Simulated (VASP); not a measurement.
# Mo in VASP: single point with LDA

Aim: the single point of Mo with LDA.

Program: VASP 6.6.1. These are calculated values, not measurements. Logs are shortened: lines on timing, memory, paths and dates and some standing lists are left out, and cuts for length are marked.

**1. The cell of the first run**

The cell holds a single atom in a box, 1 atom: a = 14.000 Å, b = 14.400 Å, c = 14.800 Å, α = 90.00°, β = 90.00°, γ = 90.00°.

**2. Single point, LDA, collinear spin**

The input, INCAR:

```
PREC = Accurate
ENCUT = 400
EDIFF = 1E-6
ISMEAR = -1
SIGMA = 0.01
LREAL = False
LASPH = True
NELM = 200
ALGO = Normal
ISIF = 2
LWAVE = False
LCHARG = False
ISPIN = 2
MAGMOM = 4
LORBIT = 11
LMAXMIX = 4
GGA = CA
NBANDS = 17
ISYM = 0
GGA_COMPAT = False
```

The input, KPOINTS:

```
Automatic mesh
0
Gamma
  1 1 1
```

The input, POSCAR:

```
Mo
1.0
   14.0000000000      0.0000000000      0.0000000000
    0.0000000000     14.4000000000      0.0000000000
    0.0000000000      0.0000000000     14.8000000000
Mo
1
Direct
    0.5000000000      0.5000000000      0.5000000000
```

Potentials or basis: VASP PAW LDA potentials, release 64 (Mo_sv).

On the command line:

```bash
$ cat potpaw_LDA.64/Mo_sv/POTCAR > POTCAR
$ mpirun -np 1 vasp_gam > vasp.out
```

OUTCAR:

```text
PREC = Accurate
   ENCUT = 400
   EDIFF = 1E-6
   ISMEAR = -1
   LREAL = False
   LASPH = True
   NELM = 200
   ISIF = 2
   ISPIN = 2
   LORBIT = 11
   GGA = CA
   ISYM = 0

 ion  position               nearest neighbor table
   1  0.500  0.500  0.500-

IMPORTANT INFORMATION: All symmetrisations will be switched off!
NOSYMM: (Re-)initialisation of all symmetry stuff for point group C_1.

----------------------------------------------------------------------------------------

                                     Primitive cell

  volume of cell :    2983.6800

  direct lattice vectors                    reciprocal lattice vectors
    14.000000000  0.000000000  0.000000000     0.071428571  0.000000000  0.000000000
     0.000000000 14.400000000  0.000000000     0.000000000  0.069444444  0.000000000
     0.000000000  0.000000000 14.800000000     0.000000000  0.000000000  0.067567568

  length of vectors
    14.000000000 14.400000000 14.800000000     0.071428571  0.069444444  0.067567568

  position of ions in fractional coordinates (direct lattice)
     0.500000000  0.500000000  0.500000000

  ion indices of the primitive-cell ions
   primitive index   ion index
                 1           1

----------------------------------------------------------------------------------------

 KPOINTS: Automatic mesh

Automatic generation of k-mesh.
 Grid dimensions read from file:
 generate k-points for:    1    1    1

 Generating k-lattice:

  Cartesian coordinates                     Fractional coordinates (reciprocal lattice)
     0.071428571  0.000000000  0.000000000     1.000000000  0.000000000  0.000000000
     0.000000000  0.069444444  0.000000000     0.000000000  1.000000000  0.000000000
     0.000000000  0.000000000  0.067567568     0.000000000  0.000000000  1.000000000

  Length of vectors
     0.071428571  0.069444444  0.067567568

  Shift w.r.t. Gamma in fractional coordinates (k-lattice)
     0.000000000  0.000000000  0.000000000

 Subroutine IBZKPT returns following result:
 ===========================================

 Found      1 irreducible k-points:

 Following reciprocal coordinates:
            Coordinates               Weight
  0.000000  0.000000  0.000000      1.000000
   k-points           NKPTS =      1   k-points in BZ     NKDIM =      1   number of bands    NBANDS=     17
   number of dos      NEDOS =    301   number of ions     NIONS =      1
   total plane-waves  NPLWV = 903168
   dimension x,y,z NGX =    96 NGY =   96 NGZ =   98
   dimension x,y,z NGXF=   192 NGYF=  192 NGZF=  196
   ions per type =               1
   NGX,Y,Z   is equivalent  to a cutoff of  11.40, 11.08, 11.01 a.u.
   NGXF,Y,Z  is equivalent  to a cutoff of  22.80, 22.17, 22.02 a.u.
 SYSTEM =  unknown system
   PREC   = accura    normal or accurate (medium, high low for compatibility)
   ISTART =      0    job   : 0-new  1-cont  2-samecut
   ICHARG =      2    charge: 1-file 2-atom 10-const
   ISPIN  =      2    spin polarized calculation?
   LNONCOLLINEAR =      F non collinear calculations
   LSORBIT =      F    spin-orbit coupling
   LASPH  =      T    aspherical Exc in radial PAW
   ENCUT  =  400.0 eV  29.40 Ry    5.42 a.u.  22.83 23.48 24.14*2*pi/ulx,y,z
   NELM   =    200;   NELMIN=  2; NELMDL= -5     # of ELM steps
   EDIFF  = 0.1E-05   stopping-criterion for ELM
   LREAL  =      F    real-space projection
   EDIFFG = 0.1E-04   stopping-criterion for IOM
   NSW    =      0    number of steps for IOM
   IBRION =     -1    ionic relax: 0-MD 1-quasi-New 2-CG
   NFREE  =      0    steps in history (QN), initial steepest desc. (CG)
   ISIF   =      2    stress and relaxation
   ISYM   =      0    0-nonsym 1-usesym 2-fastsym
   POTIM  = 0.5000    time-step for ionic-motion
   TEBEG  =    0.0;   TEEND  =   0.0 temperature during run
   PSTRESS=    0.0 pullay stress
   NELECT =      14.0000    total number of electrons
   NUPDOWN=      -1.0000    fix difference up-down
   EMIN   =  10.00;   EMAX   =-10.00  energy-range for DOS
   EFERMI =   0.00;   METHOD = LEGACY
   ISMEAR =    -1;   SIGMA  =   0.01  broadening in eV -4-tet -1-fermi 0-gaus
   EFERMI_NEDOS =   21; number of points for ismear=-14 and -15
   IALGO  =     38    algorithm
   IMIX   =      4    mixing-type and parameters
     AMIX     =   0.40;   BMIX     =  1.00
     AMIX_MAG =   1.60;   BMIX_MAG =  1.00
  volume/ion in A,a.u.               =    2983.68     20134.87
  Fermi-wavevector in a.u.,A,eV,Ry     =   0.274073  0.517923  1.022018  0.075116
  Thomas-Fermi vector in A             =   1.116316
   LORBIT       =     11    0 simple, 1 ext, 2 COOP (PROOUT), +10 PAW based schemes
   GGA     = CA    functional components
   LHFCALC =     F    Hartree Fock is set to
   AEXX    =    0.0000 exact exchange contribution
   IVDW    =     0    specifies the selected vdW correction
   LEPSILON=     F    determine dielectric tensor
   LRPA    =     F    only Hartree local field effects (RPA)
 spin polarized calculation
  energy-cutoff  :      400.00
  volume of cell :     2983.68
 maximum number of plane-waves:     27122
 NGX is ok and might be reduce to    90

 number of electron      14.0000002 magnetization       5.9999890

 Free energy of the ion-electron system (eV)
  ---------------------------------------------------
  ext. energy  EPLUGINS =         0.00000000
  ---------------------------------------------------
  free energy    TOTEN  =        -3.91440657 eV

  energy without entropy =       -3.91440657  energy(sigma->0) =       -3.91440657

 E-fermi :  -4.1854     XC(G=0):  -0.3861

 val. band max:       -4.5600518003   @ k =   0.0000   0.0000   0.0000
 cond. band min:      -2.4779901685   @ k =   0.0000   0.0000   0.0000
 fundamental gap:      2.0820616319
 Fermi energy:        -4.1854032322

 spin component 1

 k-point     1 :       0.0000    0.0000    0.0000
  band No.  band energies     occupation
      1     -64.5909      1.00000
      2     -38.9907      1.00000
      3     -38.9907      1.00000
      4     -38.9907      1.00000
      5      -4.7238      1.00000
      6      -4.5601      1.00000
[... 9 lines left out ...]
     16       0.6219      0.00000
     17       0.7545      0.00000
 Fermi energy:        -4.1854032322

 spin component 2

 k-point     1 :       0.0000    0.0000    0.0000
  band No.  band energies     occupation
      1     -62.1803      1.00000
      2     -36.3588      1.00000
      3     -36.3588      1.00000
      4     -36.3588      1.00000
      5      -2.4780      0.00000
      6      -1.6352      0.00000
[... 9 lines left out ...]
     16       0.6869      0.00000
     17       0.9159      0.00000

------------------------ aborting loop because EDIFF is reached ----------------------------------------

  FORCE on cell =-STRESS in cart. coord.  units (eV):
  Direction    XX          YY          ZZ          XY          YZ          ZX
  --------------------------------------------------------------------------------------
  -------------------------------------------------------------------------------------
  Total       -0.0851620     -0.0840660     -0.0843116      0.0000002      0.0000002     -0.0000000
  in kB       -0.0457303     -0.0451418     -0.0452737      0.0000001      0.0000001     -0.0000000
  external PRESSURE =      -0.0453819 kB  Pullay stress =       0.0000000 kB

 VOLUME and BASIS-vectors are now :
 -----------------------------------------------------------------------------
  energy-cutoff  :      400.00
  volume of cell :     2983.68
      direct lattice vectors                 reciprocal lattice vectors
    14.000000000  0.000000000  0.000000000     0.071428571  0.000000000  0.000000000
     0.000000000 14.400000000  0.000000000     0.000000000  0.069444444  0.000000000
     0.000000000  0.000000000 14.800000000     0.000000000  0.000000000  0.067567568

 POSITION                                       TOTAL-FORCE (eV/Angst)
 -----------------------------------------------------------------------------------
      7.00000      7.20000      7.40000        -0.000000     -0.000000     -0.000000
 -----------------------------------------------------------------------------------
    total drift:                               -0.000000     -0.000000     -0.000000

  FREE ENERGIE OF THE ION-ELECTRON SYSTEM (eV)
  ---------------------------------------------------
  free  energy   TOTEN  =        -3.9144065658 eV

  energy  without entropy=       -3.9144065658  energy(sigma->0) =       -3.91440657

 total charge

# of ion       s       p       d       tot
------------------------------------------
    1        2.270   5.945   3.996  12.211

 magnetization (x)

# of ion       s       p       d       tot
------------------------------------------
    1        0.274   0.007   3.996   4.277
```

Run time: 1.9 min. Hardware: 1 thread of Intel Xeon (Emerald Rapids), shared host; peak memory 1.1 GiB.

Results:

```yaml
Free_energy: -3.9144 eV
Pressure: 0.0 GPa
Band_gap_on_the_k_mesh: 2.08 eV
Net_moment: 6.00 μB per cell
Site_moments: Mo +4.28 μB
Valence_electrons_inside_the_program's_atomic_spheres: Mo 12.21
```
